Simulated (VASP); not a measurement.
Crystal: NbH.

```
CELL_PARAMETERS angstrom
8.44236 0.00000 0.00000
0.00000 2.95159 0.00000
0.00000 0.00000 3.47722
ATOMIC_POSITIONS crystal
Nb 0.12100 0.25000 0.10600
Nb 0.87900 0.75000 0.89400
Nb 0.37900 0.75000 0.60600
Nb 0.62100 0.25000 0.39400
H 0.85200 0.25000 0.50300
H 0.14800 0.75000 0.49700
H 0.64800 0.75000 0.00300
H 0.35200 0.25000 0.99700
```

```yaml
Program: VASP 6.6.1
Task: relaxation of cell and atoms
Functional: PBE
Potentials_or_basis: VASP PAW PBE potentials, release 64 (Nb_sv, H)
Cutoff: 600 eV
k_mesh: 2 × 6 × 6
Occupations: gaussian, width 0.1 eV
Spin: no spin polarisation
```

At the start: pressure 4.3 GPa; volume 10.83 Å³/atom.

How do energy, volume and symmetry change on relaxing?

Over 35 steps the energy falls by 457.0 meV/atom and the volume is 10.39 Å³/atom (-4.1 %); space group Pnma (No. 62, to 0.1 Å) before and after.

The path:
| step | energy change (eV) | largest force (eV/Å) | pressure (GPa) | volume (Å³) |
| --- | --- | --- | --- | --- |
| 1 | 0.0000 | 2.2593 | 4.32 | 86.65 |
| 2 | -0.7930 | 0.5396 | -5.68 | 90.23 |
| 3 | -0.8016 | 0.5099 | -6.41 | 90.65 |
| 4 | -1.0612 | 0.7720 | 1.59 | 85.51 |
| 5 | -1.0880 | 1.0185 | 5.76 | 83.38 |
| 6 | -1.2446 | 1.1189 | 6.60 | 82.47 |
| 7 | -1.6578 | 1.3227 | 9.88 | 79.65 |
| 8 | -1.7028 | 1.2228 | 25.29 | 73.65 |
| 9 | -1.8691 | 1.3649 | 16.73 | 76.41 |
| 10 | -2.1404 | 1.0685 | 13.10 | 77.29 |
| 11 | -2.5381 | 0.3963 | 5.24 | 79.87 |
| 12 | -2.7067 | 0.4404 | 2.88 | 80.80 |
| 13 | -3.1027 | 0.4759 | -3.31 | 83.56 |
| 14 | -3.2133 | 0.3087 | -11.53 | 88.87 |
| 15 | -3.2671 | 0.3529 | -9.00 | 86.94 |
| 16 | -3.4315 | 0.2623 | -5.04 | 85.14 |
| 17 | -3.4654 | 0.2789 | -2.36 | 84.07 |
| 18 | -3.4660 | 0.2813 | -1.95 | 83.91 |
| 19 | -3.4929 | 0.2969 | -0.73 | 83.30 |
| 20 | -3.5131 | 0.3327 | 1.70 | 82.17 |
| 21 | -3.5338 | 0.3077 | 0.80 | 82.58 |
| 22 | -3.5641 | 0.2332 | -1.81 | 83.79 |
| 23 | -3.5822 | 0.2034 | -1.31 | 83.60 |
| 24 | -3.6185 | 0.1158 | 0.25 | 83.04 |
| 25 | -3.6019 | 0.3863 | 3.55 | 81.90 |
| 26 | -3.6269 | 0.2039 | 1.39 | 82.63 |
| 27 | -3.6383 | 0.1751 | 0.21 | 83.18 |
| 28 | -3.6413 | 0.1521 | -0.74 | 83.64 |
| 29 | -3.6466 | 0.1115 | -0.22 | 83.36 |
| 30 | -3.6496 | 0.0731 | 0.54 | 82.98 |
| 31 | -3.6527 | 0.0714 | -0.19 | 83.24 |
| 32 | -3.6529 | 0.0714 | -0.43 | 83.33 |
| 33 | -3.6546 | 0.0546 | -0.01 | 83.11 |
| 34 | -3.6549 | 0.0428 | 0.33 | 82.94 |
| 35 | -3.6558 | 0.0195 | -0.05 | 83.12 |

Final structure:
```
CELL_PARAMETERS angstrom
6.92954 0.00000 0.00000
0.00000 3.45450 0.00000
0.00000 0.00000 3.47214
ATOMIC_POSITIONS crystal
Nb 0.12518 0.25000 0.23872
Nb 0.87482 0.75000 0.76128
Nb 0.37482 0.75000 0.73872
Nb 0.62518 0.25000 0.26128
H 0.87795 0.25000 0.50515
H 0.12205 0.75000 0.49485
H 0.62205 0.75000 0.00515
H 0.37795 0.25000 0.99485
```

Caveat: the k points lie up to 0.45 Å⁻¹ apart in the final cell, too coarse for converged energies and pressures of a metal; a cell axis changed by over 15 % at a fixed basis, so the end point is rough.

Time and hardware: the PBE cell relaxation behind this (8 atoms in its input) took 26 min of wall time on one MPI rank of AMD EPYC 9R45 (Zen 5). Command: `mpirun -np 1 vasp_std > vasp.out`. The host was shared with other jobs.
